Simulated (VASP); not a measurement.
# NaF (P6_3/mmc) in VASP: single point with PBE0

Aim: the single point of NaF with PBE0.

Everything below comes from runs of VASP 6.6.1. Logs are shortened: lines on timing, memory, paths and dates and some standing lists are left out, and cuts for length are marked.

## Step 1: The cell of the first run

The structure is hexagonal, space group P6_3/mmc (No. 194). Conventional cell: a = 3.178 Å, b = 3.178 Å, c = 5.568 Å, α = 90.00°, β = 90.00°, γ = 120.00°. Na (site symmetry -3m) has 6 F at 2.30 Å and 2 Na at 2.78 Å within 3.0 Å. F (site symmetry -6m2) has 6 Na at 2.30 Å within 3.0 Å.

## Step 2: Single point, PBE0

POSCAR

```
NaF
1.0
    3.1775543043      0.0000000000      0.0000000000
   -1.5887771521      2.7518427494      0.0000000000
    0.0000000000      0.0000000000      5.5676310051
Na F
2 2
Direct
    0.0000000000      0.0000000000      0.0000000000
    0.0000000000      0.0000000000      0.5000000000
    0.3333333333      0.6666666667      0.2500000000
    0.6666666667      0.3333333333      0.7500000000
```

INCAR.step1

```
SYSTEM = NaF
PREC = Accurate
ENCUT = 520
EDIFF = 1E-5
ISMEAR = 0
SIGMA = 0.01
LREAL = .False.
LASPH = .True.
NELM = 100
ALGO = Normal
ISIF = 2
LWAVE = .True.
LCHARG = .False.
GGA = PE
NBANDS = 22
```

INCAR.step2

```
SYSTEM = NaF
PREC = Accurate
ENCUT = 520
EDIFF = 1E-6
ISMEAR = 0
SIGMA = 0.01
LREAL = .False.
LASPH = .True.
NELM = 100
ALGO = Normal
ISIF = 2
LWAVE = .False.
LCHARG = .False.
GGA = PE
LHFCALC = .True.
AEXX = 0.25
PRECFOCK = Normal
ISTART = 1
NBANDS = 22
```

KPOINTS

```
regular mesh
0
Gamma
  6 6 2
  0 0 0
```

Potentials or basis: VASP PAW PBE potentials, release 64 (Na_pv, F).

The run is started by

```console
$ cat potpaw_PBE.64/Na_pv/POTCAR potpaw_PBE.64/F/POTCAR > POTCAR
$ cp INCAR.step1 INCAR
$ mpirun -np 1 vasp_std > vasp.out
$ cp INCAR.step2 INCAR
$ mpirun -np 1 vasp_std > vasp.out
```

OUTCAR:

```text
SYSTEM = NaF
   PREC = Accurate
   ENCUT = 520
   EDIFF = 1E-6
   ISMEAR = 0
   LREAL = .False.
   LASPH = .True.
   NELM = 100
   ISIF = 2
   GGA = PE
   LHFCALC = .True.
   AEXX = 0.25
   PRECFOCK = Normal
   ISTART = 1

 ion  position               nearest neighbor table
   1  0.000  0.000  0.000-   3 2.30   4 2.30   3 2.30   4 2.30   4 2.30   3 2.30   2 2.78   2 2.78

   2  0.000  0.000  0.500-   3 2.30   4 2.30   3 2.30   4 2.30   4 2.30   3 2.30   1 2.78   1 2.78

   3  0.333  0.667  0.250-   1 2.30   2 2.30   1 2.30   2 2.30   1 2.30   2 2.30
   4  0.667  0.333  0.750-   1 2.30   2 2.30   1 2.30   2 2.30   1 2.30   2 2.30

  LATTYP: Found a hexagonal cell.
 ALAT       =     3.1775543043
 C/A-ratio  =     1.7521749345

  Lattice vectors:

 A1 = (   3.1775543043,   0.0000000000,   0.0000000000)
 A2 = (  -1.5887771521,   2.7518427494,   0.0000000000)
 A3 = (   0.0000000000,   0.0000000000,   5.5676310051)

Analysis of symmetry for initial positions (statically):
=====================================================================
 Subroutine PRICEL returns:
 Original cell was already a primitive cell.

 Routine SETGRP: Setting up the symmetry group for a
 hexagonal supercell.

 Subroutine GETGRP returns: Found 24 space group operations
 (whereof 12 operations were pure point group operations)
 out of a pool of 24 trial point group operations.

The static configuration has the point symmetry D_3d.
 The point group associated with its full space group is D_6h.

Analysis of symmetry for dynamics (positions and initial velocities):
=====================================================================
 Subroutine PRICEL returns:
 Original cell was already a primitive cell.

 Routine SETGRP: Setting up the symmetry group for a
 hexagonal supercell.

 Subroutine GETGRP returns: Found 24 space group operations
 (whereof 12 operations were pure point group operations)
 out of a pool of 24 trial point group operations.

The dynamic configuration has the point symmetry D_3d.
 The point group associated with its full space group is D_6h.

 Subroutine INISYM returns: Found 24 space group operations
 (whereof 12 operations are pure point group operations),
 and found     1 'primitive' translations

----------------------------------------------------------------------------------------

                                     Primitive cell

  volume of cell :      48.6841

  direct lattice vectors                    reciprocal lattice vectors
     3.177554304  0.000000000  0.000000000     0.314707446  0.181696429  0.000000000
    -1.588777152  2.751842749  0.000000000     0.000000000  0.363392857  0.000000000
     0.000000000  0.000000000  5.567631005     0.000000000  0.000000000  0.179609604

  length of vectors
     3.177554304  3.177554304  5.567631005     0.363392857  0.363392857  0.179609604

  position of ions in fractional coordinates (direct lattice)
     0.000000000  0.000000000  0.000000000
     0.000000000  0.000000000  0.500000000
     0.333333333  0.666666667  0.250000000
     0.666666667  0.333333333  0.750000000

  ion indices of the primitive-cell ions
   primitive index   ion index
                 1           1
                 2           2
                 3           3
                 4           4

----------------------------------------------------------------------------------------

 KPOINTS: regular mesh

Automatic generation of k-mesh.
 Grid dimensions read from file:
 generate k-points for:    6    6    2

 Generating k-lattice:

  Cartesian coordinates                     Fractional coordinates (reciprocal lattice)
     0.052451241  0.030282738  0.000000000     0.166666667  0.000000000  0.000000000
     0.000000000  0.060565476  0.000000000     0.000000000  0.166666667  0.000000000
     0.000000000  0.000000000  0.089804802     0.000000000  0.000000000  0.500000000

  Length of vectors
     0.060565476  0.060565476  0.089804802

  Shift w.r.t. Gamma in fractional coordinates (k-lattice)
     0.000000000  0.000000000  0.000000000

 Subroutine IBZKPT returns following result:
 ===========================================

 Found     14 irreducible k-points:

 Following reciprocal coordinates:
            Coordinates               Weight
  0.000000  0.000000  0.000000      1.000000
  0.166667  0.000000  0.000000      6.000000
  0.333333  0.000000  0.000000      6.000000
  0.500000  0.000000  0.000000      3.000000
  0.166667  0.166667  0.000000      6.000000
  0.333333  0.166667  0.000000     12.000000
  0.333333  0.333333  0.000000      2.000000
  0.000000  0.000000  0.500000      1.000000
  0.166667  0.000000  0.500000      6.000000
  0.333333  0.000000  0.500000      6.000000
  0.500000  0.000000  0.500000      3.000000
  0.166667  0.166667  0.500000      6.000000
  0.333333  0.166667  0.500000     12.000000
  0.333333  0.333333  0.500000      2.000000
   k-points           NKPTS =     14   k-points in BZ     NKDIM =     72   number of bands    NBANDS=     22
   number of dos      NEDOS =    301   number of ions     NIONS =      4
   total plane-waves  NPLWV =  24192
   dimension x,y,z NGX =    24 NGY =   24 NGZ =   42
   dimension x,y,z NGXF=    48 NGYF=   48 NGZF=   84
   ions per type =               2   2
   NGX,Y,Z   is equivalent  to a cutoff of  12.56, 12.56, 12.54 a.u.
   NGXF,Y,Z  is equivalent  to a cutoff of  25.11, 25.11, 25.08 a.u.
 SYSTEM =  NaF
   PREC   = accura    normal or accurate (medium, high low for compatibility)
   ISTART =      1    job   : 0-new  1-cont  2-samecut
   ICHARG =      0    charge: 1-file 2-atom 10-const
   ISPIN  =      1    spin polarized calculation?
   LNONCOLLINEAR =      F non collinear calculations
   LSORBIT =      F    spin-orbit coupling
   LASPH  =      T    aspherical Exc in radial PAW
   ENCUT  =  520.0 eV  38.22 Ry    6.18 a.u.   5.91  5.91 10.35*2*pi/ulx,y,z
   NELM   =    100;   NELMIN=  2; NELMDL=  0     # of ELM steps
   EDIFF  = 0.1E-05   stopping-criterion for ELM
   LREAL  =      F    real-space projection
   EDIFFG = 0.1E-04   stopping-criterion for IOM
   NSW    =      0    number of steps for IOM
   IBRION =     -1    ionic relax: 0-MD 1-quasi-New 2-CG
   NFREE  =      0    steps in history (QN), initial steepest desc. (CG)
   ISIF   =      2    stress and relaxation
   ISYM   =      3    0-nonsym 1-usesym 2-fastsym
   POTIM  = 0.5000    time-step for ionic-motion
   TEBEG  =    0.0;   TEEND  =   0.0 temperature during run
   PSTRESS=    0.0 pullay stress
   NELECT =      28.0000    total number of electrons
   NUPDOWN=      -1.0000    fix difference up-down
   EMIN   =  10.00;   EMAX   =-10.00  energy-range for DOS
   EFERMI =   0.00;   METHOD = LEGACY
   ISMEAR =     0;   SIGMA  =   0.01  broadening in eV -4-tet -1-fermi 0-gaus
   EFERMI_NEDOS =   21; number of points for ismear=-14 and -15
   IALGO  =     38    algorithm
   IMIX   =      1    mixing-type and parameters
     AMIX     =   0.40;   BMIX     =  1.00
     AMIX_MAG =   1.60;   BMIX_MAG =  1.00
  volume/ion in A,a.u.               =      12.17        82.13
  Fermi-wavevector in a.u.,A,eV,Ry     =   1.361440  2.572748 25.218654  1.853519
  Thomas-Fermi vector in A             =   2.488016
   LORBIT       =      0    0 simple, 1 ext, 2 COOP (PROOUT), +10 PAW based schemes
   GGA     = PE    functional components
   LHFCALC =     T    Hartree Fock is set to
   PRECFOCK=normal    Normal, Fast or Accurate (Low or Medium for compatibility)
   ENCUT4O =  -1.0   cutoff for four orbital integrals eV
   NKREDX  =     1    reduce k-point grid by
   NKREDY  =     1    reduce k-point grid by
   NKREDZ  =     1    reduce k-point grid by
   AEXX    =    0.2500 exact exchange contribution
   HFSCREEN=    0.0000 screening length (either q_TF or 0.3 A-1)
   HFSCREENC=   0.0000 screening length for correlation (either q_TF or 0.3 A-1)
   ENCUTFOCK=  -1.0 apply spherical cutoff to Coloumb kernel
   IVDW    =     0    specifies the selected vdW correction
   LEPSILON=     F    determine dielectric tensor
   LRPA    =     F    only Hartree local field effects (RPA)
 non-spin polarized calculation
 Gauss-broadening in eV      SIGMA  =   0.01
  energy-cutoff  :      520.00
  volume of cell :       48.68
 maximum number of plane-waves:      1325
 NGX is ok and might be reduce to    24

 number of electron      28.0000008 magnetization

 Free energy of the ion-electron system (eV)
  ---------------------------------------------------
  ext. energy  EPLUGINS =         0.00000000
  ---------------------------------------------------
  free energy    TOTEN  =       -21.49999866 eV

  energy without entropy =      -21.49999866  energy(sigma->0) =      -21.49999866

 E-fermi :  -3.9042     XC(G=0):  -7.2020

 val. band max:       -3.9952685555   @ k =   0.0000   0.0000   0.0000
 cond. band min:       5.2841080534   @ k =   0.0000   0.0000   0.0000
 fundamental gap:      9.2793766089
 Fermi energy:        -3.9042360534

 k-point     1 :       0.0000    0.0000    0.0000
  band No.  band energies     occupation
      1     -25.5879      2.00000
      2     -24.8416      2.00000
      3     -24.5509      2.00000
      4     -24.5509      2.00000
      5     -24.5174      2.00000
      6     -24.5174      2.00000
[... 14 lines left out ...]
     21      20.3927      0.00000
     22      20.3927      0.00000

 k-point     2 :       0.1667    0.0000    0.0000
  band No.  band energies     occupation
      1     -25.4766      2.00000
      2     -25.0887      2.00000
      3     -24.5599      2.00000
      4     -24.5514      2.00000
      5     -24.5243      2.00000
      6     -24.4858      2.00000
[... 14 lines left out ...]
     21      19.5576      0.00000
     22      19.6663      0.00000

 k-point     3 :       0.3333    0.0000    0.0000
  band No.  band energies     occupation
      1     -25.3979      2.00000
      2     -25.0853      2.00000
      3     -24.6185      2.00000
      4     -24.5780      2.00000
      5     -24.5380      2.00000
      6     -24.4757      2.00000
[... 14 lines left out ...]
     21      19.7654      0.00000
     22      19.8467      0.00000
[... 226 lines left out ...]
 k-point    13 :       0.3333    0.1667    0.5000
  band No.  band energies     occupation
      1     -25.1975      2.00000
      2     -25.1975      2.00000
      3     -24.6187      2.00000
      4     -24.6187      2.00000
      5     -24.5932      2.00000
      6     -24.5932      2.00000
[... 14 lines left out ...]
     21      19.0327      0.00000
     22      19.0327      0.00000

 k-point    14 :       0.3333    0.3333    0.5000
  band No.  band energies     occupation
      1     -25.1715      2.00000
      2     -25.1715      2.00000
      3     -24.6353      2.00000
      4     -24.6353      2.00000
      5     -24.6080      2.00000
      6     -24.6080      2.00000
[... 14 lines left out ...]
     21      19.4010      0.00000
     22      19.4010      0.00000

------------------------ aborting loop because EDIFF is reached ----------------------------------------

  FORCE on cell =-STRESS in cart. coord.  units (eV):
  Direction    XX          YY          ZZ          XY          YZ          ZX
  --------------------------------------------------------------------------------------
  -------------------------------------------------------------------------------------
  Total        0.4647910      0.4647910      0.4787117      0.0000000     -0.0000000      0.0000000
  in kB       15.2961196     15.2961196     15.7542461      0.0000000     -0.0000000      0.0000000
  external PRESSURE =      15.4488284 kB  Pullay stress =       0.0000000 kB

 VOLUME and BASIS-vectors are now :
 -----------------------------------------------------------------------------
  energy-cutoff  :      520.00
  volume of cell :       48.68
      direct lattice vectors                 reciprocal lattice vectors
     3.177554304  0.000000000  0.000000000     0.314707446  0.181696429  0.000000000
    -1.588777152  2.751842749  0.000000000     0.000000000  0.363392857  0.000000000
     0.000000000  0.000000000  5.567631005     0.000000000  0.000000000  0.179609604

 POSITION                                       TOTAL-FORCE (eV/Angst)
 -----------------------------------------------------------------------------------
      0.00000      0.00000      0.00000         0.000000      0.000000     -0.000000
      0.00000      0.00000      2.78382         0.000000      0.000000     -0.000000
     -0.00000      1.83456      1.39191        -0.000000      0.000000     -0.000000
      1.58878      0.91728      4.17572         0.000000      0.000000      0.000000
 -----------------------------------------------------------------------------------
    total drift:                               -0.000000      0.000000      0.000000

  FREE ENERGIE OF THE ION-ELECTRON SYSTEM (eV)
  ---------------------------------------------------
  free  energy   TOTEN  =       -21.4999986647 eV

  energy  without entropy=      -21.4999986647  energy(sigma->0) =      -21.49999866
```

It took 14 min on 1 thread of Intel Xeon Platinum 8488C (Sapphire Rapids), shared host; peak memory 0.17 GiB.

Results:

```
Free energy            : -21.5000 eV
Pressure               : 1.5 GPa
Band gap on the k mesh : 9.28 eV
```

Caveat: the k points lie up to 0.56 Å⁻¹ apart; the PAW data sets were made with another functional, which shifts forces and pressure a little.
